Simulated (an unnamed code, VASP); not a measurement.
CuO: VASP beside the unnamed code

Contents of INCAR:

```
SYSTEM = CuO
PREC = Accurate ; ENCUT = 520
EDIFF = 1E-6 ; ISMEAR = 0
SIGMA = 0.1 ; LREAL = .FALSE.
LASPH = .TRUE. ; NELM = 100
ALGO = Fast ; ISIF = 2
LWAVE = .FALSE. ; LCHARG = .FALSE.
GGA = PS ; NBANDS = 25
```

File KPOINTS:

```
regular mesh
0
G
  18 18 10
  0 0 0
```

Contents of POSCAR:

```
CuO
1.0
    2.8795009639      0.0000000000      0.0000000000
    0.0390727580      2.8792794796      0.0000000000
    0.0174953863      0.0172449008      5.1763391994
Cu O
2 2
Direct
    0.5000000000      0.0000000000      0.5000000000
    0.0000000000      0.5000000000      0.0000000000
    0.0015760300      0.9983282200      0.2501129000
    0.9984239700      0.0016717800      0.7498871000
```

Input for the unnamed code:

```yaml
crystal:
  lattice:
    - [2.8795009639, 0.0, 0.0]
    - [0.039072758, 2.8792794796, 0.0]
    - [0.0174953863, 0.0172449008, 5.1763391994]
  atoms:
    - { symbol: Cu, position: [0.5, 0.0, 0.5] }
    - { symbol: Cu, position: [0.0, 0.5, 0.0] }
    - { symbol: O, position: [0.00157603, 0.99832822, 0.2501129] }
    - { symbol: O, position: [0.99842397, 0.00167178, 0.7498871] }
basis:
  ecutwfc: 420
kpoints:
  mp_grid: { grid: [18, 18, 10] }
hamiltonian:
  xc: pbesol
scf:
  occupations: { method: gaussian, width: 0.1 }
output:
  forces: true
  stress: true
  eigenvalues: true
```

Alike in both runs: task single point; functional PBEsol; k mesh 18 × 18 × 10; occupations gaussian, width 0.1 eV; no spin polarisation.

|  | VASP | unnamed code |
| --- | --- | --- |
| version | VASP 6.6.1 | unnamed code |
| potentials or method | VASP PAW PBE potentials, release 64 (Cu, O) | scalar-relativistic, plane waves, PAW |
| plane-wave cutoff (eV) | 520 | 420 |
| valence electrons in the cell | 34 | 50 |

```tsv
	VASP	unnamed code	unnamed code less VASP
gap on the k mesh at the Fermi level (eV)	none	none	-
pressure (GPa)	-1.5	-2.0	-0.55
traceless stress, the component that is largest in VASP (GPa)	-2.28	-2.60	-0.316
rms of the force components (eV/Å)	0.005	0.005	+0.0008
```

VASP's potentials were made for PBE, not for PBEsol. Atom by atom the forces differ by 0.001 eV/Å (rms over components). A gap of «none» marks a metal or a gap that the smearing closes. VASP's potentials hold 34 valence electrons a cell and the unnamed code's 50, so a difference there can come from the potentials and not from the codes.

Cost of the runs:

- unnamed code: 91 s of wall time on 1 thread of an Intel Xeon Platinum 8259CL (Skylake/Cascade Lake), started by `dft run input.yaml --threads 1 --pin off --max-ram 2560MiB --backend cpu --events-out ev --progress --plain --runs-dir out`.

Each run was timed once on a host shared with other jobs, which can slow it. A run may also have computed things that aren't shown. The unnamed code was a development build. These times show the scale of the cost.
